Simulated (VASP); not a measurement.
# Mg (P6_3/mmc) in VASP: notebook, part 2 of 2

VASP 6.6.1.

## 3. Single point, PBEsol

This run uses another cell than the first one, of 18.21 Å³/atom.

Input file INCAR:

```
  ALGO = Fast
  EDIFF = 1E-7
  ENCUT = 520
  GGA = PS
  ISIF = 2
  ISMEAR = 0
  LASPH = T
  LCHARG = F
  LREAL = F
  LWAVE = F
  NBANDS = 9
  NELM = 60
  PREC = Accurate
  SIGMA = 0.1
```

Input file KPOINTS:

```
k-points
0
Gamma
  18 18 10
```

Input file POSCAR:

```
Mg
1.0
    2.9636994156      0.0000000000      0.0000000000
   -1.4818497078      2.5666389831      0.0000000000
    0.0000000000      0.0000000000      4.7878374087
Mg
2
Direct
    0.3333333333      0.6666666667      0.2500000000
    0.6666666667      0.3333333333      0.7500000000
```

Potentials or basis: VASP PAW PBE potentials, release 64 (Mg).

Started as:

```console
$ cat potpaw_PBE.64/Mg/POTCAR > POTCAR
$ mpirun -np 1 vasp_std > vasp.out
```

OUTCAR:

```text
EDIFF = 1E-7
   ENCUT = 520
   GGA = PS
   ISIF = 2
   ISMEAR = 0
   LASPH = T
   LREAL = F
   NELM = 60
   PREC = Accurate

 ion  position               nearest neighbor table
   1  0.333  0.667  0.250-   2 2.94   2 2.94   2 2.94   2 2.94   2 2.94   2 2.94
   2  0.667  0.333  0.750-   1 2.94   1 2.94   1 2.94   1 2.94   1 2.94   1 2.94

  LATTYP: Found a hexagonal cell.
 ALAT       =     2.9636994156
 C/A-ratio  =     1.6154935900

  Lattice vectors:

 A1 = (   2.9636994156,   0.0000000000,   0.0000000000)
 A2 = (  -1.4818497078,   2.5666389831,   0.0000000000)
 A3 = (   0.0000000000,   0.0000000000,   4.7878374087)

Analysis of symmetry for initial positions (statically):
=====================================================================
 Subroutine PRICEL returns:
 Original cell was already a primitive cell.

 Routine SETGRP: Setting up the symmetry group for a
 hexagonal supercell.

 Subroutine GETGRP returns: Found 24 space group operations
 (whereof 12 operations were pure point group operations)
 out of a pool of 24 trial point group operations.
[... 171 lines left out ...]
 fundamental gap:      0.0143989781
 Fermi energy:         3.9104950173

 k-point     1 :       0.0000    0.0000    0.0000
  band No.  band energies     occupation
      1      -4.0729      2.00000
      2       1.8754      2.00000
      3       2.7324      2.00000
      4      16.1787      0.00000
      5      16.1787      0.00000
      6      16.7915      0.00000
      7      16.7915      0.00000
      8      17.1725      0.00000
      9      19.5647      0.00000
[... 265 lines left out ...]
 k-point    24 :       0.3889    0.1111    0.0000
  band No.  band energies     occupation
      1       0.5215      2.00000
      2       2.8535      2.00000
      3       6.0994      0.00000
      4       7.0434      0.00000
      5       8.3933      0.00000
      6       8.4965      0.00000
      7      11.1692      0.00000
      8      14.1316      0.00000
      9      16.0889      0.00000

 [... further k-points ...]

------------------------ aborting loop because EDIFF is reached ----------------------------------------

  FORCE on cell =-STRESS in cart. coord.  units (eV):
  Direction    XX          YY          ZZ          XY          YZ          ZX
  --------------------------------------------------------------------------------------
  -------------------------------------------------------------------------------------
  Total        2.7552920      2.7552920      2.7537305      0.0000000      0.0000000      0.0000000
  in kB      121.2103997    121.2103997    121.1417041      0.0000000      0.0000000      0.0000000
  external PRESSURE =     121.1875012 kB  Pullay stress =       0.0000000 kB

 VOLUME and BASIS-vectors are now :
 -----------------------------------------------------------------------------
  energy-cutoff  :      520.00
  volume of cell :       36.42
      direct lattice vectors                 reciprocal lattice vectors
     2.963699416  0.000000000  0.000000000     0.337416134  0.194807296  0.000000000
    -1.481849708  2.566638983  0.000000000     0.000000000  0.389614592  0.000000000
     0.000000000  0.000000000  4.787837409     0.000000000  0.000000000  0.208862565

 POSITION                                       TOTAL-FORCE (eV/Angst)
 -----------------------------------------------------------------------------------
     -0.00000      1.71109      1.19696         0.000000     -0.000000      0.000000
      1.48185      0.85555      3.59088        -0.000000      0.000000      0.000000
 -----------------------------------------------------------------------------------
    total drift:                                0.000000     -0.000000      0.000000

  FREE ENERGIE OF THE ION-ELECTRON SYSTEM (eV)
  ---------------------------------------------------
  free  energy   TOTEN  =        -3.1778141261 eV

  energy  without entropy=       -3.1747460412  energy(sigma->0) =       -3.17628008
```

stdout:

```text
POSCAR found type information on POSCAR Mg
 POSCAR found :  1 types and       2 ions
 scaLAPACK will be used
 -----------------------------------------------------------------------------
|                                                                             |
|                                                                             |
|     You enforced a specific xc type in the INCAR file but a different       |
|     I HOPE YOU KNOW WHAT YOU ARE DOING!                                     |
|                                                                             |
 -----------------------------------------------------------------------------

 LDA part: xc-table for (Slater+PW92), standard interpolation
 POSCAR, INCAR and KPOINTS ok, starting setup
 FFT: planning ... GRIDC
 FFT: planning ... GRID_SOFT
 FFT: planning ... GRID
 WAVECAR not read
 entering main loop
```

Wall time 17 s (1 thread of Intel Xeon 8481C, shared host); peak memory 0.2 GiB.

Results:

```yaml
Free_energy: -3.1778 eV
Pressure: 12.1 GPa
Band_gap_on_the_k_mesh: zero (bands 2 and 3 overlap by 2.16 eV)
```

Levels at points of the mesh, in eV from the Fermi level:
| k point | band 1 | band 2 | band 3 | band 4 | band 5 | band 6 |
| --- | --- | --- | --- | --- | --- | --- |
| (0.00, 0.00, 0.00) | -7.98 | -2.04 | -1.18 | 12.27 | 12.27 | 12.88 |
| (0.50, 0.00, 0.00) | -2.57 | -2.35 | 3.05 | 3.11 | 4.04 | 4.28 |
| (0.00, 0.00, 0.50) | -6.35 | -6.35 | 5.85 | 5.85 | 13.04 | 13.04 |
| (0.50, 0.00, 0.50) | -1.36 | -1.36 | -0.39 | -0.39 | 8.83 | 8.83 |

Caveat: the cell stands under pressure; the PAW data sets were made with another functional, which shifts forces and pressure a little.

## 4. Single point, PBEsol

This run uses another cell than the first one, of 15.36 Å³/atom.

Input file INCAR:

```
PREC = Accurate
ENCUT = 520
EDIFF = 1E-7
ISMEAR = 0
SIGMA = 0.1
LREAL = False
LASPH = True
NELM = 60
ALGO = Normal
ISIF = 2
LWAVE = False
LCHARG = True
GGA = PS
LELF = True
LVHAR = True
NBANDS = 9
```

Input file KPOINTS:

```
regular mesh
0
Gamma
  18 18 10
```

Input file POSCAR:

```
Mg
1.0
    2.8006975987      0.0000000000      0.0000000000
   -1.4003487994      2.4254752688      0.0000000000
    0.0000000000      0.0000000000      4.5225960692
Mg
2
Direct
    0.3333333333      0.6666666667      0.2500000000
    0.6666666667      0.3333333333      0.7500000000
```

Potentials or basis: VASP PAW PBE potentials, release 64 (Mg).

Started as:

```console
$ cat potpaw_PBE.64/Mg/POTCAR > POTCAR
$ mpirun -np 1 vasp_std > vasp.out
```

OUTCAR:

```text
PREC = Accurate
   ENCUT = 520
   EDIFF = 1E-7
   ISMEAR = 0
   LREAL = False
   LASPH = True
   NELM = 60
   ISIF = 2
   GGA = PS

 ion  position               nearest neighbor table
   1  0.333  0.667  0.250-   2 2.78   2 2.78   2 2.78   2 2.78   2 2.78   2 2.78
   2  0.667  0.333  0.750-   1 2.78   1 2.78   1 2.78   1 2.78   1 2.78   1 2.78

  LATTYP: Found a hexagonal cell.
 ALAT       =     2.8006975987
 C/A-ratio  =     1.6148105641

  Lattice vectors:

 A1 = (   2.8006975987,   0.0000000000,   0.0000000000)
 A2 = (  -1.4003487994,   2.4254752688,   0.0000000000)
 A3 = (   0.0000000000,   0.0000000000,   4.5225960692)

Analysis of symmetry for initial positions (statically):
=====================================================================
 Subroutine PRICEL returns:
 Original cell was already a primitive cell.

 Routine SETGRP: Setting up the symmetry group for a
 hexagonal supercell.

 Subroutine GETGRP returns: Found 24 space group operations
 (whereof 12 operations were pure point group operations)
 out of a pool of 24 trial point group operations.

[... 171 lines left out ...]

 k-point     1 :       0.0000    0.0000    0.0000
  band No.  band energies     occupation
      1      -3.7770      2.00000
      2       2.7512      2.00000
      3       3.8853      2.00000
      4      18.4185      0.00000
      5      18.4185      0.00000
      6      19.4441      0.00000
      7      19.4441      0.00000
      8      19.4570      0.00000
      9      22.5449      0.00000
[... 265 lines left out ...]
 k-point    24 :       0.3889    0.1111    0.0000
  band No.  band energies     occupation
      1       1.3248      2.00000
      2       3.8949      2.00000
      3       7.3431      0.00000
      4       8.5009      0.00000
      5       9.8667      0.00000
      6      10.2097      0.00000
      7      13.6869      0.00000
      8      16.1489      0.00000
      9      19.0403      0.00000

 [... further k-points ...]

------------------------ aborting loop because EDIFF is reached ----------------------------------------

  FORCE on cell =-STRESS in cart. coord.  units (eV):
  Direction    XX          YY          ZZ          XY          YZ          ZX
  --------------------------------------------------------------------------------------
  -------------------------------------------------------------------------------------
  Total        5.8540855      5.8540855      5.8541994     -0.0000000      0.0000000      0.0000000
  in kB      305.2943526    305.2943526    305.3002925     -0.0000000      0.0000000      0.0000000
  external PRESSURE =     305.2963326 kB  Pullay stress =       0.0000000 kB

 VOLUME and BASIS-vectors are now :
 -----------------------------------------------------------------------------
  energy-cutoff  :      520.00
  volume of cell :       30.72
      direct lattice vectors                 reciprocal lattice vectors
     2.800697599  0.000000000  0.000000000     0.357053900  0.206145165  0.000000000
    -1.400348799  2.425475269  0.000000000     0.000000000  0.412290330  0.000000000
     0.000000000  0.000000000  4.522596069     0.000000000  0.000000000  0.221111942

 POSITION                                       TOTAL-FORCE (eV/Angst)
 -----------------------------------------------------------------------------------
     -0.00000      1.61698      1.13065         0.000000      0.000000      0.000000
      1.40035      0.80849      3.39195        -0.000000      0.000000      0.000000
 -----------------------------------------------------------------------------------
    total drift:                                0.000000     -0.000000      0.000000

  FREE ENERGIE OF THE ION-ELECTRON SYSTEM (eV)
  ---------------------------------------------------
  free  energy   TOTEN  =        -2.4576797650 eV

  energy  without entropy=       -2.4551556270  energy(sigma->0) =       -2.45641770
```

OSZICAR:

```text
N       E                     dE             d eps       ncg     rms          rms(c)
DAV:   1     0.104113517485E+01    0.10411E+01   -0.14443E+03  3996   0.331E+02
DAV:   2    -0.245559065490E+01   -0.34967E+01   -0.33860E+01  5670   0.322E+01
DAV:   3    -0.249989523601E+01   -0.44305E-01   -0.43055E-01  4902   0.307E+00
DAV:   4    -0.250004710558E+01   -0.15187E-03   -0.15187E-03  5198   0.177E-01
DAV:   5    -0.250004779275E+01   -0.68717E-06   -0.68662E-06  4834   0.110E-02    0.969E-01
DAV:   6    -0.247484012058E+01    0.25208E-01   -0.19618E-04  4785   0.119E-01    0.615E-01
DAV:   7    -0.245779143704E+01    0.17049E-01   -0.57996E-04  4375   0.194E-01    0.253E-02
DAV:   8    -0.245768476658E+01    0.10667E-03   -0.26552E-05  4767   0.312E-02    0.621E-03
DAV:   9    -0.245767954872E+01    0.52179E-05   -0.23871E-06  4579   0.935E-03    0.788E-04
DAV:  10    -0.245767974011E+01   -0.19139E-06   -0.48973E-08  4031   0.129E-03    0.829E-05
DAV:  11    -0.245767976500E+01   -0.24891E-07   -0.53542E-10  2246   0.144E-04
   1 F= -.24576798E+01 E0= -.24564177E+01  d E =-.252414E-02
```

stdout:

```text
POSCAR found type information on POSCAR Mg
 POSCAR found :  1 types and       2 ions
 scaLAPACK will be used
 -----------------------------------------------------------------------------
|                                                                             |
|                                                                             |
|     You enforced a specific xc type in the INCAR file but a different       |
|     I HOPE YOU KNOW WHAT YOU ARE DOING!                                     |
|                                                                             |
 -----------------------------------------------------------------------------

 LDA part: xc-table for (Slater+PW92), standard interpolation
 POSCAR, INCAR and KPOINTS ok, starting setup
 FFT: planning ... GRIDC
 FFT: planning ... GRID_SOFT
 FFT: planning ... GRID
 WAVECAR not read
 entering main loop
```

Run time: 27 s. Hardware: 1 thread of Intel Xeon 8481C, shared host; peak memory 0.2 GiB.

Results:

| Quantity | Value |
| --- | --- |
| Free energy | -2.4577 eV |
| Pressure | 30.5 GPa |
| Band gap on the k mesh | zero (bands 2 and 3 overlap by 2.15 eV) |

Caveat: the cell stands under pressure; the PAW data sets were made with another functional, which shifts forces and pressure a little.

## 5. Summary

```csv
cell,gap on the mesh (eV),pressure (GPa)
"a = 2.689, b = 2.689, c = 4.344 Å, angles 90.0, 90.0, 120.0°, 2 atoms",none,51.0
"a = 2.964, b = 2.964, c = 4.788 Å, angles 90.0, 90.0, 120.0°, 2 atoms",none,12.1
"a = 2.801, b = 2.801, c = 4.523 Å, angles 90.0, 90.0, 120.0°, 2 atoms",none,30.5
```

Alike in all rows: task single point; level PBEsol; potentials or basis VASP PAW PBE potentials, release 64 (Mg); no spin polarisation; k mesh 18 × 18 × 10; cutoff (eV) 520; smearing gaussian 0.1 eV.

Caveats: the cell stands under pressure; the PAW data sets were made with another functional, which shifts forces and pressure a little.

Absolute energies hang on the potentials; compare differences alone.

The gap in the log of VASP goes by the Fermi energy; the results here count the filled bands.